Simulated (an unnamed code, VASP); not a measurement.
## Li2Sn: VASP beside the unnamed code

```
Li Sn
1.0
     4.59027    0.00000    0.00000
    -2.29514    3.97529    0.00000
     0.00000    0.00000    3.15633
Li Sn
2 1
Direct
  0.33333 0.66667 0.50000
  0.66667 0.33333 0.50000
  0.00000 0.00000 0.00000
```

Alike in both runs: task relaxation of cell and atoms; functional PBE; k mesh 12 × 12 × 14; occupations gaussian, width 0.1 eV; no spin polarisation.

|  | VASP | unnamed code |
| --- | --- | --- |
| version | VASP 6.6.1 | unnamed code |
| potentials or method | VASP PAW PBE potentials, release 64 (Li_sv, Sn_d) | scalar-relativistic, plane waves, PAW |
| plane-wave cutoff (eV) | 600 | 420 |
| valence electrons in the cell | 20 | 20 |

|  | VASP | unnamed code | unnamed code less VASP |
| --- | --- | --- | --- |
| gap on the k mesh at the Fermi level, each at its own relaxed structure (eV) | none | none | - |
| relaxed volume (Å³/atom) | 18.81 | 18.88 | +0.067 |
| relaxed length of the cell vector where the two differ most in proportion (Å) | 2.993 | 2.998 | +0.0043 |

A gap of «none» marks a metal or a gap that the smearing closes.

Noted on VASP's run: the cutoff is under 1.25 times that of the potentials, so the pressure is a little rough.

How long it took:

|  | VASP | unnamed code |
| --- | --- | --- |
| wall time | not given | 81 s |
| run on | 1 core | 1 thread |
| processor | Intel Xeon Platinum 8259CL (Skylake/Cascade Lake) | Arm Neoverse N1 |
| launch command | `mpirun -np 1 vasp_std > vasp.out` | `dft run input.yaml --threads 1 --pin off --max-ram 2560MiB --backend cpu --events-out ev --progress --plain --runs-dir out` |

Each time is that of a single run on a shared host, so it is rough. The unnamed code's time covers its whole relaxation, of 6 steps. The unnamed code was a development build.
